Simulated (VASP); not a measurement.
**GaBiSe3: single point with PBE**

GaBiSe3:

```xyz
10
Lattice="6.7211 0.0000 0.0000 -3.3605 5.8206 0.0000 0.0000 0.0000 6.2780" Properties=species:S:1:pos:R:3 pbc="T T T"
Ga    0.0000    0.0000    0.0000
Ga    0.0000    0.0000    3.1390
Bi    0.0000    3.8804    4.7085
Bi    3.3605    1.9402    1.5695
Se    3.3605    3.7957    4.7085
Se    1.6069    4.8082    1.5695
Se    1.7536    1.0124    4.7085
Se    0.0000    2.0249    1.5695
Se   -1.6069    4.8082    1.5695
Se    4.9675    1.0124    4.7085
```

The cell was generated, and may not be a known phase.

- Program: VASP 6.6.1
- Task: single point
- Functional: PBE
- Potentials or basis: VASP PAW PBE potentials, release 64 (Ga_d, Bi_d, Se)
- Cutoff: 500 eV
- k mesh: 2 × 2 × 2
- Occupations: gaussian, width 0.15 eV
- Spin: no spin polarisation

| Item | Value |
| --- | --- |
| Pressure | -0.1 GPa |
| Largest force | 0.047 eV/Å |
| Band gap on the k mesh | zero (bands 46 and 47 overlap by 0.34 eV) |

Forces in eV/Å, atoms in the order of the input:
```
Ga   0.000  0.000  0.000
Ga   0.000  0.000  0.000
Bi   0.000  0.000  0.000
Bi   0.000  0.000  0.000
Se   0.000 -0.047  0.000
Se  -0.040 -0.023  0.000
Se   0.040  0.023  0.000
Se   0.000  0.047  0.000
Se   0.040 -0.023  0.000
Se  -0.040  0.023  0.000
```

Stress tensor (GPa, compression positive):
```
 0.05  0.00  0.00
 0.00  0.05  0.00
 0.00  0.00 -0.25
```

Levels at points of the mesh, in eV from the Fermi level:
```
           k point  band 44  band 45  band 46  band 47  band 48  band 49
(0.00, 0.00, 0.00)    -0.50     0.33     0.33     0.43     0.78     1.81
(0.50, 0.00, 0.00)    -0.77    -0.28    -0.02     0.00     0.34     0.61
(0.00, 0.00, 0.50)    -0.31    -0.08    -0.08     0.45     0.45     1.43
(0.50, 0.00, 0.50)    -0.76    -0.24    -0.24     0.03     0.03     0.40
```

Wall time 2.1 min on 1 thread of Intel Xeon 8481C, on a shared host, peak memory 0.35 GiB.

Caveat: the k points lie up to 0.54 Å⁻¹ apart; spin-orbit coupling is left out, which moves the levels of the heavy elements.
